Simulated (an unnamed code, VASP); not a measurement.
**BiPt3 in VASP and in the unnamed code**

```xyz
4
Lattice="4.2532 0.0263 -0.0336 0.0263 4.1908 -0.0182 -0.0336 -0.0182 4.1584" Properties=species:S:1:pos:R:3 pbc="T T T"
Bi    3.9494    4.1695    3.9435
Pt   -0.0173    2.0207    2.0781
Pt    2.2419    0.0413    2.0806
Pt    2.2300    2.2032    0.0695
```

Alike in both runs: task single point; functional PBE; dispersion D4; k mesh 4 × 4 × 4; no spin polarisation.

|  | VASP | unnamed code |
| --- | --- | --- |
| version | VASP 6.6.1 | unnamed code |
| potentials or method | VASP PAW PBE potentials, release 64 (Bi_d, Pt), cutoff 520 eV | plane waves, PAW |
| occupations | methfessel-paxton of order 1, width 0.05 eV | cold, width 0.05 eV |
| valence electrons in the cell | 45 | 69 |

The unnamed code gave:

| Quantity | Value |
| --- | --- |
| pressure (GPa) | 0.0 |
| traceless stress, the component that is largest in VASP (GPa) | 4.11 |
| rms of the force components (eV/Å) | 1.316 |

Task: Estimate VASP's values.

Result: Pressure (GPa): 0.0; traceless stress, the component that is largest in VASP (GPa): 4.14; rms of the force components (eV/Å): 1.332.

Atom by atom the forces differ by 0.017 eV/Å (rms over components). VASP's potentials hold 45 valence electrons a cell and the unnamed code's 69, so a difference there can come from the potentials and not from the codes. The unnamed code's warnings: stress scf threshold loose.

The k mesh is coarse, so the values compare programs but aren't converged. Neither program's run includes spin-orbit coupling.
